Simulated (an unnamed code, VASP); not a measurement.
# YRe3: VASP beside the unnamed code

POSCAR

```
YRe3
1.0
    4.1143635288      0.0000000000      0.0000000000
    0.0000000000      4.1143635288      0.0000000000
    0.0000000000      0.0000000000      4.1143635288
Y Re
1 3
Direct
    0.0000000000      0.0000000000      0.0000000000
    0.0000000000      0.5000000000      0.5000000000
    0.5000000000      0.5000000000      0.0000000000
    0.5000000000      0.0000000000      0.5000000000
```

INCAR.step1

```
ALGO = Normal
EDIFF = 1E-4
ENCUT = 520
GGA = PE
ISMEAR = 0
LASPH = True
LCHARG = False
LREAL = False
LWAVE = True
NBANDS = 24
NELM = 80
PREC = Accurate
SIGMA = 0.05
```

INCAR.step2

```
ALGO = Normal
EDIFF = 1E-6
ENCUT = 520
ISIF = 2
ISMEAR = 0
ISTART = 1
LASPH = True
LCHARG = False
LMIXTAU = True
LREAL = False
LWAVE = False
METAGGA = R2SCAN
NBANDS = 24
NELM = 80
PREC = Accurate
SIGMA = 0.05
```

The input KPOINTS:

```
k-points
0
Gamma
  8 8 8
```

Input for the unnamed code:

```yaml
crystal:
  lattice:
    - [4.1143635288, 0.0, 0.0]
    - [0.0, 4.1143635288, 0.0]
    - [0.0, 0.0, 4.1143635288]
  atoms:
    - { symbol: "Y", position: [0.0, 0.0, 0.0] }
    - { symbol: Re, position: [0.0, 0.5, 0.5] }
    - { symbol: Re, position: [0.5, 0.5, 0.0] }
    - { symbol: Re, position: [0.5, 0.0, 0.5] }
basis:
  ecutwfc: 500
  ecutrho_ratio: 4
kpoints:
  mp_grid: { grid: [8, 8, 8] }
hamiltonian:
  xc: r2scan
scf:
  occupations: { method: gaussian, width: 0.05 }
output:
  forces: true
  stress: true
  eigenvalues: true
  populations: true
  write_density: true
  write_potential: true
  elf: true
  volumetric_format: npy
```

Alike in both runs: task single point; functional r2SCAN; k mesh 8 × 8 × 8; occupations gaussian, width 0.05 eV; no spin polarisation.

|  | VASP | unnamed code |
| --- | --- | --- |
| version | VASP 6.6.1 | unnamed code |
| potentials or method | VASP PAW PBE potentials, release 64 (Y_sv, Re) | scalar-relativistic, plane waves, PAW |
| plane-wave cutoff (eV) | 520 | 500 |
| valence electrons in the cell | 32 | 56 |

VASP gave:

* gap on the k mesh at the Fermi level (eV): none
* pressure (GPa): -2.9

Task: Estimate the unnamed code's values.

Result: gap on the k mesh at the Fermi level (eV): none; pressure (GPa): -2.8.

VASP's potentials were made for PBE, not for r2SCAN. A gap of «none» marks a metal or a gap that the smearing closes. VASP's potentials hold 32 valence electrons a cell and the unnamed code's 56, so a difference there can come from the potentials and not from the codes.

Neither program's run includes spin-orbit coupling.

How long it took:

- unnamed code: 6.9 s of wall time on 2 threads of an Arm Neoverse V2, started by `dft run input.yaml --threads 2 --pin off --max-ram 2662MiB --backend cpu --events-out ev --progress --plain --runs-dir out`.

Each run was timed once on a host shared with other jobs, which can slow it. A time includes anything else that the run computed. The unnamed code was a development build. These times show the scale of the cost.
